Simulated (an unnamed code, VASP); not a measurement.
Si in VASP and in the unnamed code

```
Si
1.0
     2.64212    0.00000    0.00000
    -1.32106    2.28814   -0.05720
     0.00000   -0.06242    2.49691
Si
1
Direct
  0.00000 0.00000 0.00000
```

Change from the starting cell: strain -0.0500 x Voigt [0, 0, 0, 1, 0, 0], atoms carried along.

Alike in both runs: task single point; functional PBE; k mesh 24 × 24 × 24; occupations gaussian, width 0.15 eV; no spin polarisation.

```csv
,VASP,unnamed code
version,VASP 6.6.1,unnamed code
potentials or method,"VASP PAW PBE potentials, release 64 (Si)","scalar-relativistic, plane waves, PAW"
plane-wave cutoff (eV),520,420
valence electrons in the cell,4,4
```

|  | VASP | unnamed code | unnamed code less VASP |
| --- | --- | --- | --- |
| gap on the k mesh at the Fermi level (eV) | none | none | - |
| pressure (GPa) | 0.0 | 0.1 | +0.05 |
| traceless stress, the component that is largest in VASP (GPa) | 3.60 | 3.59 | -0.008 |

A gap of «none» marks a metal or a gap that the smearing closes.

Cost of the runs:

- unnamed code: 11 s of wall time on 1 thread of an Intel Xeon 6975P-C (Granite Rapids), started by `dft run input.yaml --threads 1 --pin off --max-ram 2560MiB --backend cpu --events-out ev --progress --plain --runs-dir out`.

Each time is that of a single run on a shared host, so it is rough. A time includes anything else that the run computed. The unnamed code was a development build.
